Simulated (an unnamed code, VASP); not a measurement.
# Two plane-wave programs on Sr

```xyz
2
Lattice="4.0934 0.0000 0.0000 -2.0467 3.5449 0.0000 0.0000 0.0000 6.7075" Properties=species:S:1:pos:R:3 pbc="T T T"
Sr    0.0000    2.3633    1.6769
Sr    2.0467    1.1816    5.0306
```

Alike in both runs: task single point; functional PBE; k mesh 10 × 10 × 5; occupations fermi-dirac, width 0.1 eV; no spin polarisation.

|  | VASP | unnamed code |
| --- | --- | --- |
| version | VASP 6.6.1 | unnamed code |
| potentials or method | VASP PAW PBE potentials, release 64 (Sr_sv) | plane waves (420 eV) with PAW, scalar-relativistic |
| plane-wave cutoff (eV) | 520 | 420 |
| valence electrons in the cell | 20 | 20 |

```tsv
	VASP	unnamed code	unnamed code less VASP
pressure (GPa)	1.8	1.8	-0.01
traceless stress, the component that is largest in VASP (GPa)	0.06	0.06	0.000
```

With one functional, cell and mesh, what is left measures potentials, basis and numerics.

How long it took:

- unnamed code: 5.1 s of wall time on 1 thread of an Intel Xeon Platinum 8259CL (Skylake/Cascade Lake), started by `dft run input.yaml --threads 1 --pin off --max-ram 3584MiB --backend cpu --events-out ev --progress --plain --runs-dir out`.

Each run was timed once on a host shared with other jobs, which can slow it. A time includes anything else that the run computed. The unnamed code was a development build.
